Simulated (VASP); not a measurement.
Input of a VASP 6.6.1 run:

INCAR

```
SYSTEM = Fe
ALGO     = Fast           ! electronic algorithm
EDIFF    = 1E-6           ! SCF threshold, eV
ENCUT    = 520            ! plane-wave cutoff, eV
GGA      = PE             ! functional
ISIF     = 2              ! what is computed and relaxed
ISMEAR   = 0              ! smearing method
LASPH    = .TRUE.         ! aspherical terms in the spheres
LCHARG   = .FALSE.        ! write CHGCAR
LREAL    = .FALSE.        ! projectors in reciprocal space
LWAVE    = .FALSE.        ! write WAVECAR
NBANDS   = 60             ! bands
NELM     = 100            ! most SCF steps
PREC     = Accurate       ! precision mode
SIGMA    = 0.1            ! smearing width, eV
```

File KPOINTS:

```
k-points
0
G
  6 6 6
  0 0 0
```

Contents of POSCAR:

```
Fe
1.0
    2.9790596807      1.7199609086      5.3293145771
   -2.9790596807      1.7199609086      5.3293145771
    0.0000000000     -3.4399218171      5.3293145771
Fe
12
Direct
    0.0199039340      0.6324899533      0.0199039340
    0.0199039340      0.0199039340      0.6324899533
    0.6324899533      0.0199039340      0.0199039340
    0.9800960660      0.3675100467      0.9800960660
    0.3675100467      0.9800960660      0.9800960660
    0.9800960660      0.9800960660      0.3675100467
    0.2332624672      0.6096224167      0.2332624672
    0.2332624672      0.2332624672      0.6096224167
    0.6096224167      0.2332624672      0.2332624672
    0.7667375328      0.3903775833      0.7667375328
    0.3903775833      0.7667375328      0.7667375328
    0.7667375328      0.7667375328      0.3903775833
```

Potentials or basis: VASP PAW PBE potentials, release 64 (Fe).

Command:

```bash
$ cat potpaw_PBE.64/Fe/POTCAR > POTCAR
$ mpirun -np 1 vasp_std > vasp.out
```

Question: Estimate the largest force.

Answer: 0.046 eV/Å.

Question: Estimate the band gap on the k mesh.

Answer: Zero (bands 48 and 49 overlap by 0.29 eV).

Question: Predict the pressure.

Answer: -0.9 GPa.

Forces in eV/Å, atoms in the order of the input:
```
Fe   0.008 -0.004 -0.046
Fe   0.000  0.009 -0.046
Fe  -0.008 -0.004 -0.046
Fe  -0.008  0.004  0.046
Fe   0.008  0.004  0.046
Fe   0.000 -0.009  0.046
Fe  -0.008  0.005 -0.003
Fe   0.000 -0.009 -0.003
Fe   0.008  0.005 -0.003
Fe   0.008 -0.005  0.003
Fe  -0.008 -0.005  0.003
Fe   0.000  0.009  0.003
```

Caveat: the run has no spin polarisation. Spin polarisation is off, so any magnetic state and its effect on volume and gap are missing.

Timing: the PBE single point behind this (12 atoms in its input) needed 17 min of wall time on one MPI rank of Intel Xeon 8259CL. The host was shared with other jobs, which can slow a run.
